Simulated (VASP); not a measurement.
# BN (Imm2) in VASP: a series of runs, part 2 of 2

VASP 6.6.1.

**5. Single point, r2SCAN (strain +0.0225 x Voigt [0, 0, 0, 0, 0, 1])**

File POSCAR:

```
BN
1.0
    0.0203041548      1.8048137558      1.8048137558
    1.8048137558      0.0203041548      1.8048137558
    1.8251179106      1.8251179106      0.0000000000
B N
1 1
Direct
    0.0000000000      0.0000000000      0.0000000000
    0.7500000000      0.7500000000      0.7500000000
```

File INCAR.step1:

```
SYSTEM = BN
ALGO = Normal ; EDIFF = 1E-5
ENCUT = 1460 ; GGA = PE
GGA_COMPAT = .FALSE. ; ISMEAR = 0
LASPH = .TRUE. ; LCHARG = .FALSE.
LREAL = .FALSE. ; LWAVE = .TRUE.
NBANDS = 11 ; NELM = 120
PREC = Accurate ; SIGMA = 0.05
```

File INCAR.step2:

```
SYSTEM = BN
ALGO = Normal ; EDIFF = 1E-6
ENCUT = 1460 ; GGA_COMPAT = .FALSE.
ISIF = 2 ; ISMEAR = 0
ISTART = 1 ; LASPH = .TRUE.
LCHARG = .FALSE. ; LMIXTAU = .TRUE.
LREAL = .FALSE. ; LWAVE = .FALSE.
METAGGA = R2SCAN ; NBANDS = 11
NELM = 120 ; PREC = Accurate
SIGMA = 0.05
```

File KPOINTS:

```
k-points
0
G
  12 12 12
  0 0 0
```

On the command line:

```console
$ cat potpaw_PBE.64/B_h/POTCAR potpaw_PBE.64/N_h/POTCAR > POTCAR
$ cp INCAR.step1 INCAR
$ mpirun -np 1 vasp_std > vasp.out
$ cp INCAR.step2 INCAR
$ mpirun -np 1 vasp_std > vasp.out
```

It took 4.1 min on 1 thread of Intel Xeon Platinum 8375C at 2.90GHz (Ice Lake), shared host; peak memory 0.3 GiB.

Results (log left out):

* Free energy: -19.1953 eV
* Pressure: -0.2 GPa
* Largest force: 0.019 eV/Å
* Band gap on the k mesh: 4.92 eV (least direct gap 9.22 eV)

Forces in eV/Å, atoms in the order of the input:
```
B    0.000  0.000 -0.019
N    0.000  0.000  0.019
```

Stress tensor (GPa, compression positive):
```
 -0.10 -10.55   0.00
-10.55  -0.10   0.00
  0.00   0.00  -0.37
```

Levels at points of the mesh, in eV from the valence-band top:
| k point | band 1 | band 2 | band 3 | band 4 | band 5 | band 6 | band 7 | band 8 |
| --- | --- | --- | --- | --- | --- | --- | --- | --- |
| (0.00, 0.00, 0.00) | -21.38 | -0.09 | -0.05 | 0.00 | 9.22 | 9.39 | 9.84 | 11.24 |
| (0.50, 0.00, 0.00) | -16.97 | -11.14 | -2.17 | -2.14 | 10.54 | 11.22 | 11.59 | 16.44 |
| (0.50, 0.50, 0.00) | -15.65 | -9.39 | -5.37 | -4.94 | 4.92 | 9.84 | 19.29 | 19.33 |
| (0.00, 0.00, 0.50) | -17.17 | -11.19 | -1.99 | -1.96 | 10.91 | 11.49 | 11.73 | 16.39 |
| (0.50, 0.00, 0.50) | -15.64 | -9.39 | -5.16 | -5.15 | 4.95 | 9.80 | 19.25 | 19.29 |

Caveat: the cell differs from its parent crystal (strain +0.0225 x Voigt [0, 0, 0, 0, 0, 1]); the PAW data sets were made with another functional, which shifts forces and pressure a little. A k mesh can miss the band edges.

**6. Single point, r2SCAN (strain +0.0525 x Voigt [0, 0, 0, 0, 0, 1])**

File POSCAR:

```
BN
1.0
    0.0473763611      1.8048137558      1.8048137558
    1.8048137558      0.0473763611      1.8048137558
    1.8521901169      1.8521901169      0.0000000000
B N
1 1
Direct
    0.0000000000      0.0000000000      0.0000000000
    0.7500000000      0.7500000000      0.7500000000
```

File INCAR.step1:

```
ALGO = Normal
EDIFF = 1E-5
ENCUT = 1460
GGA = PE
GGA_COMPAT = False
ISMEAR = 0
LASPH = True
LCHARG = False
LREAL = False
LWAVE = True
NBANDS = 11
NELM = 120
PREC = Accurate
SIGMA = 0.05
```

File INCAR.step2:

```
ALGO = Normal
EDIFF = 1E-6
ENCUT = 1460
GGA_COMPAT = False
ISIF = 2
ISMEAR = 0
ISTART = 1
LASPH = True
LCHARG = False
LMIXTAU = True
LREAL = False
LWAVE = False
METAGGA = R2SCAN
NBANDS = 11
NELM = 120
PREC = Accurate
SIGMA = 0.05
```

File KPOINTS:

```
k-points
0
Gamma
  12 12 12
```

Potentials or basis: VASP PAW PBE potentials, release 64 (B_h, N_h).

On the command line:

```console
$ cat potpaw_PBE.64/B_h/POTCAR potpaw_PBE.64/N_h/POTCAR > POTCAR
$ cp INCAR.step1 INCAR
$ mpirun -np 1 vasp_std > vasp.out
$ cp INCAR.step2 INCAR
$ mpirun -np 1 vasp_std > vasp.out
```

OUTCAR:

```text
EDIFF = 1E-6
   ENCUT = 1460
   ISIF = 2
   ISMEAR = 0
   ISTART = 1
   LASPH = True
   LREAL = False
   METAGGA = R2SCAN
   NELM = 120
   PREC = Accurate

 ion  position               nearest neighbor table
   1  0.000  0.000  0.000-
   2  0.750  0.750  0.750-

  LATTYP: Found a body centered orthorhombic cell.
 ALAT       =     2.4853917986
 B/A-ratio  =     1.0539152760
 C/A-ratio  =     1.4523374196

[... 520 lines left out ...]
     10      34.9598      0.00000
     11      37.6549      0.00000

 [... further k-points ...]

------------------------ aborting loop because EDIFF is reached ----------------------------------------

  FORCE on cell =-STRESS in cart. coord.  units (eV):
  Direction    XX          YY          ZZ          XY          YZ          ZX
  --------------------------------------------------------------------------------------
  -------------------------------------------------------------------------------------
  Total        0.1011452      0.1011452     -0.0065158     -1.8097179      0.0000000      0.0000000
  in kB       13.7920271     13.7920271     -0.8884916   -246.7707268      0.0000000      0.0000000
  external PRESSURE =       8.8985209 kB  Pullay stress =       0.0000000 kB

 VOLUME and BASIS-vectors are now :
 -----------------------------------------------------------------------------
  energy-cutoff  :     1460.00
  volume of cell :       11.75
      direct lattice vectors                 reciprocal lattice vectors
     0.047376361  1.804813756  1.804813756    -0.284505156  0.284505156  0.277036896
     1.804813756  0.047376361  1.804813756     0.284505156 -0.284505156  0.277036896
     1.852190117  1.852190117  0.000000000     0.269950690  0.269950690 -0.277036896

 POSITION                                       TOTAL-FORCE (eV/Angst)
 -----------------------------------------------------------------------------------
      0.00000      0.00000      0.00000        -0.000000     -0.000000     -0.044642
      2.77829      2.77829      2.70722         0.000000      0.000000      0.044642
 -----------------------------------------------------------------------------------
    total drift:                                0.000086      0.000086      0.001697

  FREE ENERGIE OF THE ION-ELECTRON SYSTEM (eV)
  ---------------------------------------------------
  free  energy   TOTEN  =       -19.1564890620 eV

  energy  without entropy=      -19.1564890620  energy(sigma->0) =      -19.15648906
```

OUTCAR.step1:

```text
EDIFF = 1E-5
   ENCUT = 1460
   GGA = PE
   ISMEAR = 0
   LASPH = True
[... 558 lines left out ...]
 -----------------------------------------------------------------------------------
      0.00000      0.00000      0.00000         0.000000      0.000000     -0.103221
      2.77829      2.77829      2.70722        -0.000000     -0.000000      0.103221
 -----------------------------------------------------------------------------------
    total drift:                               -0.000000     -0.000000      0.000615

  FREE ENERGIE OF THE ION-ELECTRON SYSTEM (eV)
  ---------------------------------------------------
  free  energy   TOTEN  =       -17.4228241948 eV

  energy  without entropy=      -17.4228241948  energy(sigma->0) =      -17.42282419
```

Wall time 6.5 min (1 thread of Intel Xeon Platinum 8259CL at 2.50GHz (Skylake/Cascade Lake), shared host); peak memory 0.3 GiB.

Results:

```yaml
Free_energy: -19.1565 eV
Pressure: 0.9 GPa
Largest_force: 0.045 eV/Å
Band_gap_on_the_k_mesh: 4.71 eV (least direct gap 8.75 eV)
```

Forces on the atoms (eV/Å):
```
B    0.000  0.000 -0.045
N    0.000  0.000  0.045
```

Stress tensor (GPa, compression positive):
```
  1.38 -24.68   0.00
-24.68   1.38   0.00
  0.00   0.00  -0.09
```

Levels at points of the mesh, in eV from the valence-band top:
| k point | band 1 | band 2 | band 3 | band 4 | band 5 | band 6 | band 7 | band 8 |
| --- | --- | --- | --- | --- | --- | --- | --- | --- |
| (0.00, 0.00, 0.00) | -21.47 | -0.22 | -0.15 | 0.00 | 8.75 | 8.88 | 10.20 | 11.65 |
| (0.50, 0.00, 0.00) | -16.92 | -11.17 | -2.39 | -2.28 | 10.10 | 10.83 | 11.72 | 16.40 |
| (0.50, 0.50, 0.00) | -15.75 | -9.46 | -5.71 | -4.72 | 4.71 | 9.98 | 19.21 | 19.31 |
| (0.00, 0.00, 0.50) | -17.38 | -11.30 | -1.94 | -1.91 | 10.68 | 11.76 | 12.02 | 16.29 |
| (0.50, 0.00, 0.50) | -15.71 | -9.47 | -5.22 | -5.21 | 4.89 | 9.74 | 18.94 | 19.15 |

Caveat: the cell differs from its parent crystal (strain +0.0525 x Voigt [0, 0, 0, 0, 0, 1]); the PAW data sets were made with another functional, which shifts forces and pressure a little.

**7. Overview**

```csv
cell,gap on the mesh (eV),pressure (GPa),largest force (eV/Å)
"a = 2.553, b = 2.553, c = 2.514 Å, angles 60.5, 60.5, 61.0°, 2 atoms",4.88,0.0,0.02
"a = 2.552, b = 2.552, c = 2.562 Å, angles 59.9, 59.9, 59.8°, 2 atoms",4.98,-0.4,0.01
"a = 2.553, b = 2.553, c = 2.476 Å, angles 61.0, 61.0, 62.0°, 2 atoms",4.64,1.3,0.05
"a = 2.552, b = 2.552, c = 2.581 Å, angles 59.6, 59.6, 59.3°, 2 atoms",4.92,-0.2,0.02
"a = 2.553, b = 2.553, c = 2.619 Å, angles 59.1, 59.1, 58.3°, 2 atoms",4.71,0.9,0.04
```

Alike in all rows: task single point; level r2SCAN; potentials or basis VASP PAW PBE potentials, release 64 (B_h, N_h); no spin polarisation; k mesh 12 × 12 × 12; cutoff (eV) 1460; smearing gaussian 0.05 eV.

Caveats: the PAW data sets were made with another functional, which shifts forces and pressure a little.

Total energies depend on the potentials used, so only differences within one code and one set of settings carry meaning.
